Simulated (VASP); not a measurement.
Input of a VASP 6.6.1 run:

Contents of INCAR:

```
  PREC = Accurate
  ENCUT = 500
  EDIFF = 1E-7
  ISMEAR = 0
  SIGMA = 0.1
  LREAL = F
  LASPH = T
  NELM = 120
  ALGO = Normal
  ISIF = 3
  LWAVE = F
  LCHARG = F
  GGA = PE
  IBRION = 2
  NSW = 100
  EDIFFG = -0.01
  GGA_COMPAT = F
  NELMIN = 4
```

KPOINTS

```
regular mesh
0
Gamma
  20 20 20
```

File POSCAR:

```
BSe
1.0
    0.0000000000      2.4743323765      2.4743323765
    2.4743323765      0.0000000000      2.4743323765
    2.4743323765      2.4743323765      0.0000000000
B Se
1 1
Direct
    0.0000000000      0.0000000000      0.0000000000
    0.2500000000      0.2500000000      0.2500000000
```

Potentials or basis: VASP PAW PBE potentials, release 64 (B, Se).

Command:

```console
$ cat potpaw_PBE.64/B/POTCAR potpaw_PBE.64/Se/POTCAR > POTCAR
$ mpirun -np 1 vasp_std > vasp.out
```

Q: What does it give for the relaxed volume?

A: 15.50 Å³/atom.

Q: Predict the relaxed cell.

A: a = 3.526 Å, b = 3.526 Å, c = 3.526 Å, α = 60.00°, β = 60.00°, γ = 60.00°.

Final structure:
```
CELL_PARAMETERS angstrom
0.00000 2.49306 2.49306
2.49306 0.00000 2.49306
2.49306 2.49306 0.00000
ATOMIC_POSITIONS crystal
B 0.00000 0.00000 0.00000
Se 0.25000 0.25000 0.25000
```

Caveat: an odd number of electrons without spin polarisation forces a metal; a magnetic or distorted state may lie lower.

Timing: the PBE cell relaxation behind this (2 atoms in its input) took 2.1 min (wall time) on one MPI rank of Intel Xeon 8259CL. The host was shared, so the time is rough.
